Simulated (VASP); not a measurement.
# ScSi2 (P6/mmm) in VASP: further runs

The runs below take ScSi2 through electric field gradients, with PBEsol.

Program: VASP 6.6.1. These are calculated values, not measurements. Logs are shortened: lines on timing, memory, paths and dates and some standing lists are left out, and cuts for length are marked.

## Step 1: The cell of the first run

Symmetry: P6/mmm, No. 191, hexagonal system. The conventional cell has a = 3.587 Å, b = 3.587 Å, c = 3.870 Å, α = 90.00°, β = 90.00°, γ = 120.00°. Within 3.7 Å of Sc (site symmetry 6/mmm) lie 12 Si at 2.83 Å and 6 Sc at 3.59 Å. Si (site symmetry -6m2) has 3 Si at 2.07 Å within 2.7 Å.

## Step 2: Electric field gradients, PBEsol (equal xx and yy strain of -2 %)

INCAR reads:

```
ALGO     = Normal         # electronic algorithm
EDIFF    = 1E-8           # SCF threshold, eV
ENCUT    = 400            # plane-wave cutoff, eV
GGA      = PS             # functional
GGA_COMPAT= F            
ISIF     = 2              # what is computed and relaxed
ISMEAR   = -1             # smearing method
LASPH    = T              # aspherical terms in the spheres
LCHARG   = F              # write CHGCAR
LEFG     = T            
LREAL    = F              # projectors in reciprocal space
LWAVE    = F              # write WAVECAR
NBANDS   = 16             # bands
NELM     = 120            # most SCF steps
PREC     = Accurate       # precision mode
SIGMA    = 0.05           # smearing width, eV
```

KPOINTS reads:

```
k-points
0
Gamma
  13 13 11
```

POSCAR reads:

```
ScSi2
1.0
    3.5867987364      0.0000000000      0.0000000000
   -1.7933993682      3.1062588240      0.0000000000
    0.0000000000      0.0000000000      3.8700000000
Sc Si
1 2
Direct
    0.0000000000      0.0000000000      0.0000000000
    0.3333333333      0.6666666667      0.5000000000
    0.6666666667      0.3333333333      0.5000000000
```

Potentials or basis: VASP PAW PBE potentials, release 64 (Sc_sv, Si).

On the command line:

```bash
cat potpaw_PBE.64/Sc_sv/POTCAR potpaw_PBE.64/Si/POTCAR > POTCAR
mpirun -np 1 vasp_std > vasp.out
```

OUTCAR:

```text
EDIFF = 1E-8
   ENCUT = 400
   GGA = PS
   ISIF = 2
   ISMEAR = -1
   LASPH = T
   LREAL = F
   NELM = 120
   PREC = Accurate

 ion  position               nearest neighbor table
   1  0.000  0.000  0.000-   2 2.83   3 2.83   2 2.83   3 2.83   3 2.83   3 2.83   2 2.83   2 2.83
                             3 2.83   3 2.83   2 2.83   2 2.83
   2  0.333  0.667  0.500-   3 2.07   3 2.07   3 2.07   1 2.83   1 2.83   1 2.83   1 2.83   1 2.83
                             1 2.83
   3  0.667  0.333  0.500-   2 2.07   2 2.07   2 2.07   1 2.83   1 2.83   1 2.83   1 2.83   1 2.83
                             1 2.83

  LATTYP: Found a hexagonal cell.
 ALAT       =     3.5867987364
 C/A-ratio  =     1.0789565527

  Lattice vectors:

 A1 = (   3.5867987364,   0.0000000000,   0.0000000000)
 A2 = (  -1.7933993682,   3.1062588240,   0.0000000000)
 A3 = (   0.0000000000,   0.0000000000,   3.8700000000)

Analysis of symmetry for initial positions (statically):
=====================================================================
 Subroutine PRICEL returns:
 Original cell was already a primitive cell.

 Routine SETGRP: Setting up the symmetry group for a
 hexagonal supercell.

 Subroutine GETGRP returns: Found 24 space group operations
 (whereof 24 operations were pure point group operations)
 out of a pool of 24 trial point group operations.

The static configuration has the point symmetry D_6h.

Analysis of symmetry for dynamics (positions and initial velocities):
=====================================================================
 Subroutine PRICEL returns:
 Original cell was already a primitive cell.

 Routine SETGRP: Setting up the symmetry group for a
 hexagonal supercell.

 Subroutine GETGRP returns: Found 24 space group operations
 (whereof 24 operations were pure point group operations)
 out of a pool of 24 trial point group operations.

The dynamic configuration has the point symmetry D_6h.

 Subroutine INISYM returns: Found 24 space group operations
 (whereof 24 operations are pure point group operations),
 and found     1 'primitive' translations

----------------------------------------------------------------------------------------

                                     Primitive cell

  volume of cell :      43.1177

  direct lattice vectors                    reciprocal lattice vectors
     3.586798736  0.000000000  0.000000000     0.278800143  0.160965338  0.000000000
    -1.793399368  3.106258824  0.000000000     0.000000000  0.321930675  0.000000000
     0.000000000  0.000000000  3.870000000     0.000000000  0.000000000  0.258397933

  length of vectors
     3.586798736  3.586798736  3.870000000     0.321930675  0.321930675  0.258397933

  position of ions in fractional coordinates (direct lattice)
     0.000000000  0.000000000  0.000000000
     0.333333333  0.666666667  0.500000000
     0.666666667  0.333333333  0.500000000

  ion indices of the primitive-cell ions
   primitive index   ion index
                 1           1
                 2           2
                 3           3

----------------------------------------------------------------------------------------

 KPOINTS: k-points

Automatic generation of k-mesh.
 Grid dimensions read from file:
 generate k-points for:   13   13   11

 Generating k-lattice:

  Cartesian coordinates                     Fractional coordinates (reciprocal lattice)
     0.021446165  0.012381949  0.000000000     0.076923077  0.000000000  0.000000000
     0.000000000  0.024763898  0.000000000     0.000000000  0.076923077  0.000000000
     0.000000000  0.000000000  0.023490721     0.000000000  0.000000000  0.090909091

  Length of vectors
     0.024763898  0.024763898  0.023490721

  Shift w.r.t. Gamma in fractional coordinates (k-lattice)
     0.000000000  0.000000000  0.000000000

 Subroutine IBZKPT returns following result:
 ===========================================

 Found    126 irreducible k-points:

 Following reciprocal coordinates:
            Coordinates               Weight
  0.000000  0.000000  0.000000      1.000000
  0.076923  0.000000  0.000000      6.000000
  0.153846  0.000000  0.000000      6.000000
  0.230769  0.000000  0.000000      6.000000
  0.307692  0.000000  0.000000      6.000000
  0.384615  0.000000  0.000000      6.000000
[... 16 lines left out ...]
  0.076923  0.000000  0.090909     12.000000
  0.153846  0.000000  0.090909     12.000000
 [... further k-points ...]
   k-points           NKPTS =    126   k-points in BZ     NKDIM =    126   number of bands    NBANDS=     16
   number of dos      NEDOS =    301   number of ions     NIONS =      3
   total plane-waves  NPLWV =  16128
   dimension x,y,z NGX =    24 NGY =   24 NGZ =   28
   dimension x,y,z NGXF=    48 NGYF=   48 NGZF=   56
   ions per type =               1   2
   NGX,Y,Z   is equivalent  to a cutoff of  11.12, 11.12, 12.03 a.u.
   NGXF,Y,Z  is equivalent  to a cutoff of  22.25, 22.25, 24.06 a.u.
 SYSTEM =  unknown system
   PREC   = accura    normal or accurate (medium, high low for compatibility)
   ISTART =      0    job   : 0-new  1-cont  2-samecut
   ICHARG =      2    charge: 1-file 2-atom 10-const
   ISPIN  =      1    spin polarized calculation?
   LNONCOLLINEAR =      F non collinear calculations
   LSORBIT =      F    spin-orbit coupling
   LASPH  =      T    aspherical Exc in radial PAW
   ENCUT  =  400.0 eV  29.40 Ry    5.42 a.u.   5.85  5.85  6.31*2*pi/ulx,y,z
   NELM   =    120;   NELMIN=  2; NELMDL= -5     # of ELM steps
   EDIFF  = 0.1E-07   stopping-criterion for ELM
   LREAL  =      F    real-space projection
   EDIFFG = 0.1E-06   stopping-criterion for IOM
   NSW    =      0    number of steps for IOM
   IBRION =     -1    ionic relax: 0-MD 1-quasi-New 2-CG
   NFREE  =      0    steps in history (QN), initial steepest desc. (CG)
   ISIF   =      2    stress and relaxation
   ISYM   =      2    0-nonsym 1-usesym 2-fastsym
   POTIM  = 0.5000    time-step for ionic-motion
   TEBEG  =    0.0;   TEEND  =   0.0 temperature during run
   PSTRESS=    0.0 pullay stress
   NELECT =      19.0000    total number of electrons
   NUPDOWN=      -1.0000    fix difference up-down
   EMIN   =  10.00;   EMAX   =-10.00  energy-range for DOS
   EFERMI =   0.00;   METHOD = LEGACY
   ISMEAR =    -1;   SIGMA  =   0.05  broadening in eV -4-tet -1-fermi 0-gaus
   EFERMI_NEDOS =   21; number of points for ismear=-14 and -15
   IALGO  =     38    algorithm
   IMIX   =      4    mixing-type and parameters
     AMIX     =   0.40;   BMIX     =  1.00
     AMIX_MAG =   1.60;   BMIX_MAG =  1.00
  volume/ion in A,a.u.               =      14.37        96.99
  Fermi-wavevector in a.u.,A,eV,Ry     =   1.245778  2.354180 21.115753  1.551964
  Thomas-Fermi vector in A             =   2.379985
   LORBIT       =      0    0 simple, 1 ext, 2 COOP (PROOUT), +10 PAW based schemes
   GGA     = PS    functional components
   LHFCALC =     F    Hartree Fock is set to
   AEXX    =    0.0000 exact exchange contribution
   IVDW    =     0    specifies the selected vdW correction
   LEPSILON=     F    determine dielectric tensor
   LRPA    =     F    only Hartree local field effects (RPA)
 non-spin polarized calculation
  energy-cutoff  :      400.00
  volume of cell :       43.12
 maximum number of plane-waves:       798
 NGX is ok and might be reduce to    24

 number of electron      18.9999990 magnetization

 Free energy of the ion-electron system (eV)
  ---------------------------------------------------
  ext. energy  EPLUGINS =         0.00000000
  ---------------------------------------------------
  free energy    TOTEN  =       -18.22834725 eV

  energy without entropy =      -18.21320733  energy(sigma->0) =      -18.22077729

 E-fermi :   9.5729     XC(G=0): -11.5093

 val. band max:        9.5717176032   @ k =   0.2308   0.0769   0.3636
 cond. band min:       9.5750649744   @ k =   0.3846   0.1538   0.1818
 fundamental gap:      0.0033473712
 Fermi energy:         9.5728747249

 k-point     1 :       0.0000    0.0000    0.0000
  band No.  band energies     occupation
      1     -39.6835      2.00000
      2     -18.5121      2.00000
      3     -18.4059      2.00000
      4     -18.4059      2.00000
      5      -4.5869      2.00000
      6       5.7857      2.00000
[... 8 lines left out ...]
     15      12.2910      0.00000
     16      12.2910      0.00000

 k-point     2 :       0.0769    0.0000    0.0000
  band No.  band energies     occupation
      1     -39.6825      2.00000
      2     -18.5105      2.00000
      3     -18.4154      2.00000
      4     -18.4080      2.00000
      5      -4.4961      2.00000
      6       5.6770      2.00000
[... 8 lines left out ...]
     15      12.3679      0.00000
     16      12.5117      0.00000

 k-point     3 :       0.1538    0.0000    0.0000
  band No.  band energies     occupation
      1     -39.6802      2.00000
      2     -18.5062      2.00000
      3     -18.4416      2.00000
      4     -18.4139      2.00000
      5      -4.2263      2.00000
      6       4.5966      2.00000
[... 8 lines left out ...]
     15      12.9734      0.00000
     16      13.1448      0.00000
[... 362 lines left out ...]
 k-point    23 :       0.0769    0.0000    0.0909
  band No.  band energies     occupation
      1     -39.6823      2.00000
      2     -18.5172      2.00000
      3     -18.4148      2.00000
      4     -18.4075      2.00000
      5      -4.4364      2.00000
      6       5.1893      2.00000
[... 8 lines left out ...]
     15      12.1443      0.00000
     16      12.3560      0.00000

 k-point    24 :       0.1538    0.0000    0.0909
  band No.  band energies     occupation
      1     -39.6800      2.00000
      2     -18.5126      2.00000
      3     -18.4409      2.00000
      4     -18.4134      2.00000
      5      -4.1704      2.00000
      6       4.6273      2.00000
[... 8 lines left out ...]
     15      13.0088      0.00000
     16      13.0416      0.00000

 [... further k-points ...]

------------------------ aborting loop because EDIFF is reached ----------------------------------------

  FORCE on cell =-STRESS in cart. coord.  units (eV):
  Direction    XX          YY          ZZ          XY          YZ          ZX
  --------------------------------------------------------------------------------------
  -------------------------------------------------------------------------------------
  Total       12.9730734     12.9730734     -0.0444365      0.0000000      0.0000000      0.0000000
  in kB      482.0563908    482.0563908     -1.6511825      0.0000000      0.0000000      0.0000000
  external PRESSURE =     320.8205330 kB  Pullay stress =       0.0000000 kB

 VOLUME and BASIS-vectors are now :
 -----------------------------------------------------------------------------
  energy-cutoff  :      400.00
  volume of cell :       43.12
      direct lattice vectors                 reciprocal lattice vectors
     3.586798736  0.000000000  0.000000000     0.278800143  0.160965338  0.000000000
    -1.793399368  3.106258824  0.000000000     0.000000000  0.321930675  0.000000000
     0.000000000  0.000000000  3.870000000     0.000000000  0.000000000  0.258397933

 POSITION                                       TOTAL-FORCE (eV/Angst)
 -----------------------------------------------------------------------------------
      0.00000      0.00000      0.00000        -0.000000      0.000000      0.000000
     -0.00000      2.07084      1.93500         0.000000      0.000000      0.000000
      1.79340      1.03542      1.93500        -0.000000      0.000000      0.000000
 -----------------------------------------------------------------------------------
    total drift:                               -0.000000      0.000000      0.000000

  FREE ENERGIE OF THE ION-ELECTRON SYSTEM (eV)
  ---------------------------------------------------
  free  energy   TOTEN  =       -18.2283472464 eV

  energy  without entropy=      -18.2132073341  energy(sigma->0) =      -18.22077729

 Electric field gradients (V/A^2)
---------------------------------------------------------------------
 ion       V_xx      V_yy      V_zz      V_xy      V_xz      V_yz
---------------------------------------------------------------------
   1       0.817     0.815    -1.632    -0.002     0.000    -0.000
   2     -10.702   -10.702    21.404    -0.000     0.000     0.000
   3     -10.702   -10.702    21.404    -0.000     0.000     0.000
---------------------------------------------------------------------

 Electric field gradients after diagonalization (V/A^2)
 (convention: |V_zz| > |V_xx| > |V_yy|)
----------------------------------------------------------------------
 ion       V_xx      V_yy      V_zz     asymmetry (V_yy - V_xx)/ V_zz
----------------------------------------------------------------------
   1       0.818     0.814    -1.632       0.002
   2     -10.702   -10.702    21.404       0.000
   3     -10.702   -10.702    21.404       0.000
----------------------------------------------------------------------

           NMR quadrupolar parameters

 Cq : quadrupolar parameter    Cq=e*Q*V_zz/h
 eta: asymmetry parameters     (V_yy - V_xx)/ V_zz
 Q  : nuclear electric quadrupole moment in mb (millibarn)
----------------------------------------------------------------------
 ion       Cq(MHz)       eta       Q (mb)
----------------------------------------------------------------------
   1      -0.004       0.002       1.000
   2       0.052       0.000       1.000
   3       0.052       0.000       1.000
----------------------------------------------------------------------
```

It took 68 s on 1 thread of Intel Xeon 8481C, shared host; peak memory 0.18 GiB.

What came out:

```
Free energy                             : -18.2283 eV
Pressure                                : 32.1 GPa
Band gap on the k mesh                  : zero (an odd number of electrons rules out a gap without spin polarisation)
Largest electric field gradient by atom : Sc -1.6; Si +21.4 V/Å²
```

Stress tensor (GPa, compression positive):
```
48.21  0.00  0.00
 0.00 48.21  0.00
 0.00  0.00 -0.17
```

Levels at points of the mesh, in eV from the Fermi level:
```
           k point  band 5  band 6  band 7  band 8  band 9  band 10  band 11  band 12  band 13  band 14
(0.00, 0.00, 0.00)  -14.16   -3.79   -3.42   -3.42   -2.31     1.15     1.15     1.69     1.69     1.71
```

Electric field gradients, principal values (V/Å²):
```
atom    least   middle  greatest (by size)
1 Sc    0.814    0.818              -1.632
2 Si  -10.702  -10.702              21.404
3 Si  -10.702  -10.702              21.404
```

Caveat: the cell differs from its parent crystal (equal xx and yy strain of -2 %); the stress differs along the axes, from -0 to 48 GPa; without QUAD_EFG the Cq values of the log hold for a quadrupole moment of 1 mb, not for the nuclei; the PAW data sets were made with another functional, which shifts forces and pressure a little; an odd number of electrons without spin polarisation forces a metal; a magnetic or distorted state may lie lower.

(Part 1 of 2 ends here.)
